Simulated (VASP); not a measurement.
# MnO (Fm-3m) in VASP: a series of runs, part 2 of 2

VASP 6.6.1. The steps go on from the part before.

## Step 4: Single point, PBEsol+U, collinear spin, ferromagnetic start

The input, INCAR:

```
PREC = Accurate
ENCUT = 520
EDIFF = 1E-6
ISMEAR = -1
SIGMA = 0.05
LREAL = False
LASPH = True
NELM = 150
ALGO = Normal
ISIF = 2
LWAVE = False
LCHARG = False
ISPIN = 2
MAGMOM = 4 0
LORBIT = 11
LMAXMIX = 4
LDAU = True
LDAUTYPE = 2
LDAUL = 2 -1
LDAUU = 6 0
LDAUJ = 0 0
LDAUPRINT = 1
GGA = PS
NBANDS = 20
```

The input, KPOINTS:

```
Automatic mesh
0
Gamma
  10 10 10
```

The input, POSCAR:

```
MnO
1.0
    0.0000000000      2.2239077028      2.2239077028
    2.2239077028      0.0000000000      2.2239077028
    2.2239077028      2.2239077028      0.0000000000
Mn O
1 1
Direct
    0.0000000000      0.0000000000      0.0000000000
    0.5000000000      0.5000000000      0.5000000000
```

Potentials or basis: VASP PAW PBE potentials, release 64 (Mn_pv, O).

Run with:

```sh
$ cat potpaw_PBE.64/Mn_pv/POTCAR potpaw_PBE.64/O/POTCAR > POTCAR
$ mpirun -np 1 vasp_std > vasp.out
```

OUTCAR:

```text
PREC = Accurate
   ENCUT = 520
   EDIFF = 1E-6
   ISMEAR = -1
   LREAL = False
   LASPH = True
   NELM = 150
   ISIF = 2
   ISPIN = 2
   LORBIT = 11
   GGA = PS

 ion  position               nearest neighbor table
   1  0.000  0.000  0.000-   2 2.22   2 2.22   2 2.22   2 2.22   2 2.22   2 2.22
   2  0.500  0.500  0.500-   1 2.22   1 2.22   1 2.22   1 2.22   1 2.22   1 2.22

  LATTYP: Found a face centered cubic cell.
 ALAT       =     4.4478154056

  Lattice vectors:

 A1 = (   0.0000000000,   2.2239077028,   2.2239077028)
 A2 = (   2.2239077028,   0.0000000000,   2.2239077028)
 A3 = (   2.2239077028,   2.2239077028,   0.0000000000)

Analysis of symmetry for initial positions (statically):
=====================================================================
 Subroutine PRICEL returns:
 Original cell was already a primitive cell.

 Routine SETGRP: Setting up the symmetry group for a
 face centered cubic supercell.

 Subroutine GETGRP returns: Found 48 space group operations
 (whereof 48 operations were pure point group operations)
 out of a pool of 48 trial point group operations.

The static configuration has the point symmetry O_h .

Analysis of symmetry for dynamics (positions and initial velocities):
=====================================================================
 Subroutine PRICEL returns:
 Original cell was already a primitive cell.

 Routine SETGRP: Setting up the symmetry group for a
 face centered cubic supercell.

 Subroutine GETGRP returns: Found 48 space group operations
 (whereof 48 operations were pure point group operations)
 out of a pool of 48 trial point group operations.

The dynamic configuration has the point symmetry O_h .

Analysis of structural, dynamic, and magnetic symmetry:
=====================================================================
 Subroutine PRICEL returns:
 Original cell was already a primitive cell.

 Routine SETGRP: Setting up the symmetry group for a
 face centered cubic supercell.

 Subroutine GETGRP returns: Found 48 space group operations
 (whereof 48 operations were pure point group operations)
 out of a pool of 48 trial point group operations.

The overall configuration has the point symmetry O_h .

 Subroutine INISYM returns: Found 48 space group operations
 (whereof 48 operations are pure point group operations),
 and found     1 'primitive' translations

----------------------------------------------------------------------------------------

                                     Primitive cell

  volume of cell :      21.9979

  direct lattice vectors                    reciprocal lattice vectors
[... 112 lines left out ...]
 LDA+U is selected, type is set to LDAUTYPE =  2
   angular momentum for each species LDAUL =     2   -1
   U (eV)           for each species LDAUU =   6.0  0.0
   J (eV)           for each species LDAUJ =   0.0  0.0
   GGA     = PS    functional components
   LHFCALC =     F    Hartree Fock is set to
   AEXX    =    0.0000 exact exchange contribution
   IVDW    =     0    specifies the selected vdW correction
   LEPSILON=     F    determine dielectric tensor
   LRPA    =     F    only Hartree local field effects (RPA)
 spin polarized calculation
  energy-cutoff  :      520.00
  volume of cell :       22.00
 maximum number of plane-waves:       609
   NGX = 11   NGY = 11   NGZ = 11

atom =   1  type =  1  l = 2

 onsite density matrix

spin component  1

  0.9453  0.0000 -0.0000  0.0000  0.0000
  0.0000  0.9453  0.0000  0.0000 -0.0000
 -0.0000  0.0000  0.9820 -0.0000  0.0000
  0.0000  0.0000 -0.0000  0.9453  0.0000
  0.0000 -0.0000  0.0000  0.0000  0.9820

spin component  2

  0.0165  0.0000  0.0000 -0.0000 -0.0000
  0.0000  0.0165 -0.0000 -0.0000  0.0000
  0.0000 -0.0000  0.0636  0.0000 -0.0000
 -0.0000 -0.0000  0.0000  0.0165  0.0000
 -0.0000  0.0000 -0.0000  0.0000  0.0636

 occupancies and eigenvectors

  o =  0.0165  v =  0.0000  0.0000  0.0000  0.0000  0.0000  1.0000 -0.0010 -0.0000  0.0014  0.0000      0.0000  0.0000  0.0000  0.0000  0.0000  0.0000  0.0000  0.0000  0.0000  0.0000
  o =  0.0165  v =  0.0000  0.0000  0.0000  0.0000  0.0000 -0.0010 -0.9999 -0.0000 -0.0153  0.0000      0.0000  0.0000  0.0000  0.0000  0.0000  0.0000  0.0000  0.0000  0.0000  0.0000
  o =  0.0165  v =  0.0000  0.0000  0.0000  0.0000  0.0000  0.0014  0.0153  0.0000 -0.9999  0.0000      0.0000  0.0000  0.0000  0.0000  0.0000  0.0000  0.0000  0.0000  0.0000  0.0000
  o =  0.0636  v =  0.0000  0.0000  0.0000  0.0000  0.0000  0.0000 -0.0000  0.9996 -0.0000  0.0288      0.0000  0.0000  0.0000  0.0000  0.0000  0.0000  0.0000  0.0000  0.0000  0.0000
  o =  0.0636  v =  0.0000  0.0000  0.0000  0.0000  0.0000 -0.0000 -0.0000 -0.0288 -0.0000  0.9996      0.0000  0.0000  0.0000  0.0000  0.0000  0.0000  0.0000  0.0000  0.0000  0.0000
  o =  0.9453  v =  0.0000  0.0691  0.0000  0.9976 -0.0000  0.0000  0.0000  0.0000  0.0000  0.0000      0.0000  0.0000  0.0000  0.0000  0.0000  0.0000  0.0000  0.0000  0.0000  0.0000
  o =  0.9453  v =  0.0000 -0.9976  0.0000  0.0691 -0.0000  0.0000  0.0000  0.0000  0.0000  0.0000      0.0000  0.0000  0.0000  0.0000  0.0000  0.0000  0.0000  0.0000  0.0000  0.0000
  o =  0.9453  v =  1.0000  0.0000  0.0000  0.0000  0.0000  0.0000  0.0000  0.0000  0.0000  0.0000      0.0000  0.0000  0.0000  0.0000  0.0000  0.0000  0.0000  0.0000  0.0000  0.0000
  o =  0.9820  v =  0.0000 -0.0000 -0.4810  0.0000  0.8767  0.0000  0.0000  0.0000  0.0000  0.0000      0.0000  0.0000  0.0000  0.0000  0.0000  0.0000  0.0000  0.0000  0.0000  0.0000
  o =  0.9820  v =  0.0000  0.0000  0.8767 -0.0000  0.4810  0.0000  0.0000  0.0000  0.0000  0.0000      0.0000  0.0000  0.0000  0.0000  0.0000  0.0000  0.0000  0.0000  0.0000  0.0000

 number of electron      18.9999991 magnetization       5.0005857

 Free energy of the ion-electron system (eV)
  ---------------------------------------------------
  ext. energy  EPLUGINS =         0.00000000
  ---------------------------------------------------
  free energy    TOTEN  =       -15.84367407 eV

  energy without entropy =      -15.84365386  energy(sigma->0) =      -15.84366396

 E-fermi :   6.7221     XC(G=0): -12.0231

 val. band max:        6.3927880657   @ k =   0.5000   0.0000   0.0000
 cond. band min:       6.8939882309   @ k =   0.0000   0.0000   0.0000
 fundamental gap:      0.5012001652
 Fermi energy:         6.7221473969

 spin component 1

 k-point     1 :       0.0000    0.0000    0.0000
  band No.  band energies     occupation
      1     -42.8154      1.00000
      2     -42.8154      1.00000
      3     -42.8154      1.00000
      4     -12.4612      1.00000
      5       1.7058      1.00000
      6       1.7058      1.00000
[... 1097 lines left out ...]
     19      33.6127      0.00000
     20      35.0716      0.00000

 [... further k-points ...]

------------------------ aborting loop because EDIFF is reached ----------------------------------------

  FORCE on cell =-STRESS in cart. coord.  units (eV):
  Direction    XX          YY          ZZ          XY          YZ          ZX
  --------------------------------------------------------------------------------------
  -------------------------------------------------------------------------------------
  Total        0.2838827      0.2838827      0.2838827      0.0000000      0.0000000      0.0000000
  in kB       20.6761274     20.6761274     20.6761274      0.0000000      0.0000000      0.0000000
  external PRESSURE =      20.6761274 kB  Pullay stress =       0.0000000 kB

 VOLUME and BASIS-vectors are now :
 -----------------------------------------------------------------------------
  energy-cutoff  :      520.00
  volume of cell :       22.00
      direct lattice vectors                 reciprocal lattice vectors
     0.000000000  2.223907703  2.223907703    -0.224829474  0.224829474  0.224829474
     2.223907703  0.000000000  2.223907703     0.224829474 -0.224829474  0.224829474
     2.223907703  2.223907703  0.000000000     0.224829474  0.224829474 -0.224829474

 POSITION                                       TOTAL-FORCE (eV/Angst)
 -----------------------------------------------------------------------------------
      0.00000      0.00000      0.00000         0.000000      0.000000     -0.000000
      2.22391      2.22391      2.22391        -0.000000     -0.000000      0.000000
 -----------------------------------------------------------------------------------
    total drift:                                0.000000     -0.000000     -0.000000

  FREE ENERGIE OF THE ION-ELECTRON SYSTEM (eV)
  ---------------------------------------------------
  free  energy   TOTEN  =       -15.8436740669 eV

  energy  without entropy=      -15.8436538620  energy(sigma->0) =      -15.84366396

 total charge

# of ion       s       p       d       tot
------------------------------------------
    1        0.212   6.189   4.956  11.358
    2        1.549   3.443   0.000   4.992
--------------------------------------------------
tot          1.761   9.632   4.956  16.350

 magnetization (x)

# of ion       s       p       d       tot
------------------------------------------
    1        0.031   0.027   4.614   4.673
    2        0.020   0.094   0.000   0.113
--------------------------------------------------
tot          0.051   0.121   4.614   4.786
```

Run time: 25 s. Hardware: 1 thread of AMD EPYC 9R14 (Zen 4), shared host; peak memory 0.13 GiB.

Results:

| Item | Value |
| --- | --- |
| Free energy | -15.8437 eV |
| Pressure | 2.1 GPa |
| Band gap on the k mesh | 0.50 eV, indirect (least direct gap 2.59 eV) |
| Net moment | 5.00 μB per cell |
| Site moments | Mn +4.67; O +0.11 μB |
| Valence electrons inside the program's atomic spheres | Mn 11.36; O 4.99 |

Levels at points of the mesh, in eV from the valence-band top:
Spin up:
| k point | band 9 | band 10 | band 11 | band 12 | band 13 | band 14 | band 15 | band 16 |
| --- | --- | --- | --- | --- | --- | --- | --- | --- |
| (0.00, 0.00, 0.00) | -4.46 | -2.36 | -2.36 | -2.36 | 0.50 | 14.76 | 16.14 | 16.14 |
| (0.50, 0.00, 0.00) | -3.91 | -2.83 | 0.00 | 0.00 | 4.38 | 8.77 | 12.71 | 12.71 |
| (0.50, 0.50, 0.00) | -3.67 | -3.56 | -3.47 | -3.47 | 5.85 | 8.95 | 10.24 | 14.64 |
Spin down:
```csv
k point,band 4,band 5,band 6,band 7,band 8,band 9,band 10,band 11
"(0.00, 0.00, 0.00)",-18.50,-2.08,-2.08,-2.08,1.84,4.38,4.38,4.38
"(0.50, 0.00, 0.00)",-17.50,-6.07,-3.16,-3.16,5.40,5.49,5.90,5.90
"(0.50, 0.50, 0.00)",-17.45,-5.26,-3.09,-3.09,2.24,5.65,5.74,6.49
```

Eigenvalues of the final occupation matrices:
| site | spin | trace | eigenvalues |
| --- | --- | --- | --- |
| site 1 d | 1 | 4.80 | 0.95 0.95 0.95 0.98 0.98 |
| site 1 d | 2 | 0.18 | 0.02 0.02 0.02 0.06 0.06 |

Caveat: the PAW data sets were made with another functional, which shifts forces and pressure a little; a cell with one magnetic atom can't hold antiferromagnetic order, which such compounds often take. A k mesh can miss the band edges.

## Step 5: Density of states, PBEsol, collinear spin, ferromagnetic start

POSCAR is that of step 4.

The input, INCAR.step1:

```
SYSTEM = MnO
ALGO = Normal
EDIFF = 1E-6
ENCUT = 520
GGA = PS
ISIF = 2
ISMEAR = -1
ISPIN = 2
LASPH = .TRUE.
LCHARG = .TRUE.
LMAXMIX = 4
LREAL = .FALSE.
LWAVE = .FALSE.
MAGMOM = 4 0
NBANDS = 20
NELM = 150
PREC = Accurate
SIGMA = 0.05
```

The input, KPOINTS.step1:

```
k-points
0
G
  10 10 10
  0 0 0
```

The input, INCAR.step2:

```
SYSTEM = MnO
ALGO = Normal
EDIFF = 1E-6
ENCUT = 520
GGA = PS
ICHARG = 11
ISIF = 2
ISMEAR = -5
ISPIN = 2
LASPH = .TRUE.
LCHARG = .FALSE.
LMAXMIX = 4
LORBIT = 11
LREAL = .FALSE.
LWAVE = .FALSE.
MAGMOM = 4 0
NBANDS = 20
NEDOS = 2001
NELM = 150
PREC = Accurate
SIGMA = 0.05
```

The input, KPOINTS.step2:

```
k-points
0
G
  15 15 15
  0 0 0
```

Run with:

```sh
$ cat potpaw_PBE.64/Mn_pv/POTCAR potpaw_PBE.64/O/POTCAR > POTCAR
$ cp INCAR.step1 INCAR
$ cp KPOINTS.step1 KPOINTS
$ mpirun -np 1 vasp_std > vasp.out
$ cp INCAR.step2 INCAR
$ cp KPOINTS.step2 KPOINTS
$ mpirun -np 1 vasp_std > vasp.out
```

It took 58 s on 1 thread of AMD EPYC 9R14 (Zen 4), shared host; peak memory 0.17 GiB.

Results (log left out):

```
Net moment                                            : 4.77 μB per cell
Site moments                                          : Mn +4.31; O +0.20 μB
Valence electrons inside the program's atomic spheres : Mn 11.36; O 4.95
```

Levels at points of the mesh, in eV from the Fermi level:
Spin up:
```
           k point  band 9  band 10  band 11  band 12  band 13  band 14  band 15  band 16
(0.00, 0.00, 0.00)   -3.20    -3.20    -2.68    -2.68    -0.60    13.78    16.17    16.17
```
Spin down:
```csv
k point,band 5,band 6,band 7,band 8,band 9,band 10
"(0.00, 0.00, 0.00)",-3.34,-3.34,-3.34,0.70,0.71,0.71
```

Caveat: the PAW data sets were made with another functional, which shifts forces and pressure a little; a cell with one magnetic atom can't hold antiferromagnetic order, which such compounds often take; semilocal functionals often make such compounds metallic where correlation or magnetic order opens a gap, which also shifts bond lengths; tetrahedron occupations give inexact forces and stress in metals.

## Step 6: Summary

```tsv
task	level	U	k mesh for the DOS	occupations for the DOS	gap on the mesh (eV)	pressure (GPa)	moment (μB)
single point	PBEsol+U	Mn d U = 2.0 eV	-	-	none	-0.3	5.00
single point	PBEsol+U	Mn d U = 4.0 eV	-	-	-	1.1	5.00
single point	PBEsol+U	Mn d U = 6.0 eV	-	-	0.50	2.1	5.00
density of states	PBEsol	-	15 × 15 × 15	tetrahedron	-	-	4.77
```

Alike in all rows: potentials or basis VASP PAW PBE potentials, release 64 (Mn_pv, O); spin collinear, ferromagnetic start; cell as given; k mesh 10 × 10 × 10; cutoff (eV) 520; smearing fermi-dirac 0.05 eV.

Caveats: the PAW data sets were made with another functional, which shifts forces and pressure a little; a cell with one magnetic atom can't hold antiferromagnetic order, which such compounds often take; semilocal functionals often make such compounds metallic where correlation or magnetic order opens a gap, which also shifts bond lengths (some runs); tetrahedron occupations give inexact forces and stress in metals (some runs).

Absolute energies hang on the potentials; compare differences alone.
